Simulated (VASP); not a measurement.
Wanted: the native input for a VASP 6.6.1 run.

- Task: single point
- Functional: r2SCAN
- Potentials or basis: VASP PAW PBE potentials, release 64 (O, H, Y_sv)
- Cutoff: 520 eV
- k mesh: 5 × 5 × 7
- Occupations: fermi-dirac, width 0.1 eV
- Spin: no spin polarisation
- Dipole correction: no
- Further INCAR settings: ALGO = Normal; EDIFF = 1e-06; NBANDS = 45

Crystal: YH3O3.

```xyz
14
Lattice="6.2352 0.0000 0.0000 -3.1176 5.3998 0.0000 0.0000 0.0000 3.5294" Properties=species:S:1:pos:R:3 pbc="T T T"
O     1.4964    1.6826    0.8823
O    -0.7089    2.1373    2.6470
O     4.0298    0.4547    0.8823
O     1.6211    3.7172    2.6470
O     3.8265    3.2626    0.8823
O    -0.9122    4.9452    2.6470
H     1.1637    0.7757    0.8823
H    -0.0900    1.3956    2.6470
H     4.9816    0.6199    0.8823
H     1.9539    4.6241    2.6470
H     3.2076    4.0042    0.8823
H    -1.8640    4.7799    2.6470
Y     0.0000    3.5999    0.8823
Y     3.1176    1.7999    2.6470
```

These files were run (other wordings do the same):

POSCAR

```
YH3O3
1.0
    6.2351860000      0.0000000000      0.0000000000
   -3.1175930000      5.3998340000      0.0000000000
    0.0000000000      0.0000000000      3.5293880000
O H Y
6 6 2
Direct
    0.3958000000      0.3116000000      0.2500000000
    0.0842000000      0.3958000000      0.7500000000
    0.6884000000      0.0842000000      0.2500000000
    0.6042000000      0.6884000000      0.7500000000
    0.9158000000      0.6042000000      0.2500000000
    0.3116000000      0.9158000000      0.7500000000
    0.2584560000      0.1436560000      0.2500000000
    0.1148000000      0.2584560000      0.7500000000
    0.8563440000      0.1148000000      0.2500000000
    0.7415440000      0.8563440000      0.7500000000
    0.8852000000      0.7415440000      0.2500000000
    0.1436560000      0.8852000000      0.7500000000
    0.3333300000      0.6666700000      0.2500000000
    0.6666600000      0.3333300000      0.7500000000
```

INCAR.step1

```
  ALGO = Normal
  EDIFF = 1E-4
  ENCUT = 520
  GGA = PE
  ISMEAR = -1
  LASPH = True
  LCHARG = False
  LREAL = False
  LWAVE = True
  NBANDS = 45
  NELM = 80
  PREC = Accurate
  SIGMA = 0.1
```

INCAR.step2

```
  ALGO = Normal
  EDIFF = 1E-6
  ENCUT = 520
  ISIF = 2
  ISMEAR = -1
  ISTART = 1
  LASPH = True
  LCHARG = True
  LELF = True
  LMIXTAU = True
  LREAL = False
  LVHAR = True
  LWAVE = False
  METAGGA = R2SCAN
  NBANDS = 45
  NELM = 80
  PREC = Accurate
  SIGMA = 0.1
```

KPOINTS

```
k-points
0
Gamma
  5 5 7
```

Potentials or basis: VASP PAW PBE potentials, release 64 (O, H, Y_sv).

The run is started by

```sh
$ cat potpaw_PBE.64/O/POTCAR potpaw_PBE.64/H/POTCAR potpaw_PBE.64/Y_sv/POTCAR > POTCAR
$ cp INCAR.step1 INCAR
$ mpirun -np 1 vasp_std > vasp.out
$ cp INCAR.step2 INCAR
$ mpirun -np 1 vasp_std > vasp.out
```

Results of the run:

```yaml
Pressure: 1.3 GPa
Largest_force: 0.263 eV/Å
Band_gap_on_the_k_mesh: 3.75 eV
```

Caveat: the PAW data sets were made with another functional, which shifts forces and pressure a little.

It took 15 min on 1 thread of Intel(R) Xeon(R) Platinum 8124M CPU @ 3.00GHz (Skylake/Cascade Lake) (shared host), peak memory 0.43 GiB.
